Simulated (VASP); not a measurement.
Input of a VASP 6.6.1 run:

Contents of INCAR:

```
SYSTEM = FeO
PREC = Accurate ; ENCUT = 600
EDIFF = 1E-6 ; ISMEAR = -1
SIGMA = 0.02 ; LREAL = .FALSE.
LASPH = .TRUE. ; NELM = 200
ALGO = Normal ; ISIF = 2
LWAVE = .FALSE. ; LCHARG = .FALSE.
ISPIN = 2 ; MAGMOM = 0 0
LORBIT = 11 ; NUPDOWN = 0.0
LMAXMIX = 4 ; GGA = PE
NBANDS = 18 ; GGA_COMPAT = .FALSE.
```

The input KPOINTS:

```
regular mesh
0
G
  8 8 8
  0 0 0
```

POSCAR

```
FeO
1.0
    0.0000000000      2.1630000000      2.1630000000
    2.1630000000      0.0000000000      2.1630000000
    2.1630000000      2.1630000000      0.0000000000
Fe O
1 1
Direct
    0.0000000000      0.0000000000      0.0000000000
    0.5000000000      0.5000000000      0.5000000000
```

Potentials or basis: VASP PAW PBE potentials, release 64 (Fe, O).

Command:

```sh
$ cat potpaw_PBE.64/Fe/POTCAR potpaw_PBE.64/O/POTCAR > POTCAR
$ mpirun -np 1 vasp_std > vasp.out
```

Task: Predict the pressure.

Result: -27.1 GPa.

Caveat: the cell stands under tension; the total moment is fixed, so each spin has its own Fermi level.

Time and hardware: the PBE single point behind this (2 atoms in its input) took 22 s of wall time on one MPI rank of Intel Xeon 8481C. The host was shared with other jobs, which can slow a run.
